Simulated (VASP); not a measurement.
Here is a VASP 6.6.1 calculation.

INCAR

```
  PREC = Accurate
  ENCUT = 520
  EDIFF = 1E-6
  ISMEAR = 0
  SIGMA = 0.1
  LREAL = F
  LASPH = T
  NELM = 60
  ALGO = Normal
  ISIF = 2
  LWAVE = F
  LCHARG = F
  GGA = PE
  NBANDS = 45
```

Contents of KPOINTS:

```
regular mesh
0
Gamma
  6 6 4
```

The input POSCAR:

```
Zn
1.0
    5.3886724160      0.0000000000      0.0000000000
   -2.6943362080      4.6667272049      0.0000000000
    0.0000000000      0.0000000000      4.1704534998
Zn
6
Direct
    0.6519848304      0.8259924152      0.2500000000
    0.1740075848      0.3480151696      0.2500000000
    0.8259924152      0.1740075848      0.7500000000
    0.3480151696      0.1740075848      0.7500000000
    0.8259924152      0.6519848304      0.7500000000
    0.1740075848      0.8259924152      0.2500000000
```

Potentials or basis: VASP PAW PBE potentials, release 64 (Zn).

Run with:

```sh
$ cat potpaw_PBE.64/Zn/POTCAR > POTCAR
$ mpirun -np 1 vasp_std > vasp.out
```

Problem. Predict the band gap on the k mesh.

Solution. Zero (bands 36 and 37 overlap by 3.22 eV).

Problem. What does it give for the pressure?

Solution. 0.3 GPa.

Problem. What does it give for the largest force?

Solution. 0.003 eV/Å.

Stress tensor (GPa, compression positive):
```
0.41 0.00 0.00
0.00 0.41 0.00
0.00 0.00 0.11
```

Caveat: the k points lie up to 0.38 Å⁻¹ apart, too coarse for converged energies and pressures of a metal; the cell differs from its parent crystal (atoms taken out, then relaxed in part).

Timing: the PBE single point behind this (6 atoms in its input) needed 3.6 min (wall time) on one MPI rank of Intel Xeon 8259CL. The host was shared, so the time is rough.
